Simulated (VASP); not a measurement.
A run of VASP 6.6.1:

Contents of INCAR:

```
ALGO = Normal ; EDIFF = 1E-6
ENCUT = 500 ; GGA = PE
GGA_COMPAT = F ; ISIF = 2
ISMEAR = 0 ; LASPH = T
LCHARG = T ; LELF = T
LREAL = F ; LVHAR = T
LWAVE = F ; NBANDS = 28
NELM = 120 ; PREC = Accurate
SIGMA = 0.2
```

The input KPOINTS:

```
k-points
0
Gamma
  5 5 3
```

File POSCAR:

```
Si3Ge2
1.0
    2.2677558561     -3.8458448177      0.0000000000
    2.2677558561      3.8458448177      0.0000000000
    0.0000000000      0.0000000000      5.2473890723
Si Ge
3 2
Direct
    0.3312462818      0.6687537182      0.0000000000
    0.6687537182      0.3312462818      0.0000000000
    0.0000000000      0.0000000000      0.0000000000
    0.8263739801      0.1736260199      0.5000000000
    0.1736260199      0.8263739801      0.5000000000
```

Potentials or basis: VASP PAW PBE potentials, release 64 (Si, Ge_d).

Command:

```sh
$ cat potpaw_PBE.64/Si/POTCAR potpaw_PBE.64/Ge_d/POTCAR > POTCAR
$ mpirun -np 1 vasp_std > vasp.out
```

Hardware: 1 thread of Intel Xeon 8481C, on a shared host.

Task: How long does it take, and how much memory?

Result: It took 59 s on 1 thread of Intel Xeon 8481C, with other jobs on the host, peak memory 0.22 GiB. Counts: scf iterations 12, k points 18.
